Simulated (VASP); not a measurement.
Input of a VASP 6.6.1 run:

The input INCAR:

```
ALGO = Normal ; DIPOL = 0.5 0.5 0.313
EDIFF = 1E-6 ; ENCUT = 520
GGA = PE ; IDIPOL = 3
ISIF = 2 ; ISMEAR = -1
LASPH = T ; LCHARG = T
LDIPOL = T ; LELF = T
LREAL = F ; LVACPOTAV = T
LVHAR = T ; LWAVE = F
NBANDS = 15 ; NELM = 80
PREC = Accurate ; SIGMA = 0.02
```

File KPOINTS:

```
k-points
0
Gamma
  12 12 1
```

POSCAR

```
SiSO
1.0
    2.9534999263      0.0000000000      0.0000000000
   -1.4767499631      2.5578059662      0.0000000000
    0.0000000000      0.0000000000     28.7492293624
Si O S
1 1 1
Direct
    0.3333333333      0.6666666667      0.3185926811
    0.6666666667      0.3333333333      0.3542562617
    0.6666666667      0.3333333333      0.2663066659
```

Potentials or basis: VASP PAW PBE potentials, release 64 (Si, O, S).

Run with:

```sh
$ cat potpaw_PBE.64/Si/POTCAR potpaw_PBE.64/O/POTCAR potpaw_PBE.64/S/POTCAR > POTCAR
$ mpirun -np 1 vasp_std > vasp.out
```

Question: Estimate the band gap on the k mesh.

Answer: Zero (filled and empty bands touch).

Question: Estimate the largest force.

Answer: 0.067 eV/Å.

Forces in eV/Å, atoms in the order of the input:
```
Si   0.000  0.000 -0.067
O    0.000  0.000  0.030
S    0.000  0.000  0.037
```

The PBE single point behind this (3 atoms in its input) took 47 s of wall time on one MPI rank of Intel Xeon 6975P-C (Granite Rapids). The host was shared with other jobs, which can slow a run.
